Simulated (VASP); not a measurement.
Set up this calculation in VASP 6.6.1, as the native input.

```
Task                   : single point
Functional             : r2SCAN
Potentials or basis    : VASP PAW PBE potentials, release 64 (Zn, O)
Cutoff                 : 580 eV
k mesh                 : 12 × 12 × 1
Occupations            : gaussian, width 0.01 eV
Spin                   : no spin polarisation
Dipole correction      : yes
Further INCAR settings : ALGO = Normal; EDIFF = 1e-06; NBANDS = 16
```

The system is ZnO, a slab with vacuum.

```
Zn O
1.0
     3.17579    0.00000    0.00000
    -1.58789    2.75031    0.00000
     0.00000    0.00000   24.60000
Zn O
1 1
Direct
  0.33333 0.66667 0.33333
  0.66667 0.33333 0.33333
```

This cell differs from its parent crystal: strain -2.0%.

These files were run (other wordings do the same):

POSCAR

```
ZnO
1.0
    3.1757899241      0.0000000000      0.0000000000
   -1.5878949620      2.7503147513      0.0000000000
    0.0000000000      0.0000000000     24.6000000000
Zn O
1 1
Direct
    0.3333333333      0.6666666667      0.3333333333
    0.6666666667      0.3333333333      0.3333333333
```

INCAR.step1

```
ALGO     = Normal         # electronic algorithm
DIPOL    = 0.5 0.5 0.333
EDIFF    = 1E-5           # SCF threshold, eV
ENCUT    = 580            # plane-wave cutoff, eV
GGA      = PE             # functional
GGA_COMPAT= F            
IDIPOL   = 3            
ISMEAR   = 0              # smearing method
LASPH    = T              # aspherical terms in the spheres
LCHARG   = F              # write CHGCAR
LDIPOL   = T            
LREAL    = F              # projectors in reciprocal space
LWAVE    = T              # write WAVECAR
NBANDS   = 16             # bands
NELM     = 120            # most SCF steps
NELMDL   = -8           
PREC     = Accurate       # precision mode
SIGMA    = 0.01           # smearing width, eV
```

INCAR.step2

```
ALGO     = Normal         # electronic algorithm
DIPOL    = 0.5 0.5 0.333
EDIFF    = 1E-6           # SCF threshold, eV
ENCUT    = 580            # plane-wave cutoff, eV
GGA_COMPAT= F            
IDIPOL   = 3            
ISIF     = 2              # what is computed and relaxed
ISMEAR   = 0              # smearing method
ISTART   = 1            
LASPH    = T              # aspherical terms in the spheres
LCHARG   = F              # write CHGCAR
LDIPOL   = T            
LMIXTAU  = T            
LREAL    = F              # projectors in reciprocal space
LWAVE    = F              # write WAVECAR
METAGGA  = R2SCAN         # meta-GGA
NBANDS   = 16             # bands
NELM     = 120            # most SCF steps
PREC     = Accurate       # precision mode
SIGMA    = 0.01           # smearing width, eV
```

KPOINTS

```
k-points
0
Gamma
  12 12 1
```

Potentials or basis: VASP PAW PBE potentials, release 64 (Zn, O).

The run is started by

```console
$ cat potpaw_PBE.64/Zn/POTCAR potpaw_PBE.64/O/POTCAR > POTCAR
$ cp INCAR.step1 INCAR
$ mpirun -np 1 vasp_std > vasp.out
$ cp INCAR.step2 INCAR
$ mpirun -np 1 vasp_std > vasp.out
```

Results of the run:

```
Band gap on the k mesh : 2.04 eV
```

Caveat: the cell differs from its parent crystal (strain -2.0%).

Run time: 9.9 min on 1 thread of Intel Xeon 8481C (shared host), peak memory 0.45 GiB.
